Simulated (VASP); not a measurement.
A run of VASP 6.6.1:

Contents of POSCAR:

```
H
1.0
   12.0000000000      0.0000000000      0.0000000000
    0.0000000000     12.2000000000      0.0000000000
    0.0000000000      0.0000000000     12.4000000000
H
2
Direct
    0.5000000000      0.5000000000      0.4701101581
    0.5000000000      0.5000000000      0.5298898419
```

The input INCAR.step1:

```
  PREC = Accurate
  ENCUT = 440
  ISMEAR = 0
  SIGMA = 0.01
  LREAL = F
  LASPH = T
  NELM = 120
  NBANDS = 8
  GGA = PE
  ALGO = Normal
  EDIFF = 1E-5
  LWAVE = T
  LCHARG = F
  GGA_COMPAT = F
  NELMDL = -8
```

File INCAR.step2:

```
  PREC = Accurate
  ENCUT = 440
  EDIFF = 1E-6
  ISMEAR = 0
  SIGMA = 0.01
  LREAL = F
  LASPH = T
  NELM = 120
  ALGO = Normal
  ISIF = 2
  LWAVE = F
  LCHARG = F
  METAGGA = R2SCAN
  LMIXTAU = T
  NBANDS = 8
  ISTART = 1
  GGA_COMPAT = F
```

File KPOINTS:

```
regular mesh
0
Gamma
  1 1 1
```

Potentials or basis: VASP PAW PBE potentials, release 64 (H).

Launch:

```bash
$ cat potpaw_PBE.64/H/POTCAR > POTCAR
$ cp INCAR.step1 INCAR
$ mpirun -np 1 vasp_gam > vasp.out
$ cp INCAR.step2 INCAR
$ mpirun -np 1 vasp_gam > vasp.out
```

Hardware: 1 thread of Intel Xeon 8481C, on a shared host.

Q: How long does it take, and how much memory?

A: Wall time 5.8 min on 1 thread of Intel Xeon 8481C, with other jobs on the host, peak memory 1.2 GiB. Counts: k points 1.
